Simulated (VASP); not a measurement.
Here is a VASP 6.6.1 calculation.

The input INCAR:

```
SYSTEM = GaN
PREC     = Accurate       ! precision mode
ENCUT    = 520            ! plane-wave cutoff, eV
EDIFF    = 1E-6           ! SCF threshold, eV
ISMEAR   = 0              ! smearing method
SIGMA    = 0.05           ! smearing width, eV
LREAL    = .False.        ! projectors in reciprocal space
LASPH    = .True.         ! aspherical terms in the spheres
NELM     = 60             ! most SCF steps
ALGO     = Normal         ! electronic algorithm
ISIF     = 2              ! what is computed and relaxed
LWAVE    = .False.        ! write WAVECAR
LCHARG   = .False.        ! write CHGCAR
GGA      = CA             ! functional
NBANDS   = 46             ! bands
```

The input KPOINTS:

```
Automatic mesh
0
Gamma
  6 6 6
  0 0 0
```

Contents of POSCAR:

```
GaN
1.0
    4.5070012150      0.0000000000      0.0000000000
    0.0000000000     -4.5070012150      0.0000000000
    0.0000000000      0.0000000000     -4.5070012150
Ga N
4 4
Direct
    0.0000000000      0.5000000000      0.3934990303
    0.5000000000      0.0000000000      0.5000000000
    0.5000000000      0.5000000000      0.0000000000
    0.0000000000      0.0000000000      0.0000000000
    0.7500000000      0.7500000000      0.7500000000
    0.2500000000      0.2500000000      0.7500000000
    0.2500000000      0.7500000000      0.2500000000
    0.7500000000      0.2500000000      0.2500000000
```

Potentials or basis: VASP PAW LDA potentials, release 64 (Ga_d, N).

The run is started by

```sh
$ cat potpaw_LDA.64/Ga_d/POTCAR potpaw_LDA.64/N/POTCAR > POTCAR
$ mpirun -np 1 vasp_std > vasp.out
```

Question: What does it give for the band gap on the k mesh?

Answer: 1.10 eV, direct.

Question: What does it give for the largest force?

Answer: 6.883 eV/Å.

Question: Estimate the pressure.

Answer: 0.9 GPa.

Forces in eV/Å, atoms in the order of the input:
```
Ga   0.000  0.000 -6.883
Ga   0.000  0.000 -1.435
Ga   0.000  0.000  2.002
Ga   0.000  0.000  2.002
N    0.220  0.220  0.550
N   -0.220 -0.220  0.550
N    2.190 -2.190  1.606
N   -2.190  2.190  1.606
```

Caveat: the cell differs from its parent crystal (atom 1 (Ga) moved +0.480 Å along Cartesian [0 0 1]); forces of over 1 eV/Å act on the atoms, so gaps and moduli don't describe the material at rest.

The LDA single point behind this (8 atoms in its input) took 4.7 min of wall time on one MPI rank of Intel Xeon Platinum 8375C (Ice Lake). The host was shared, so the time is rough.
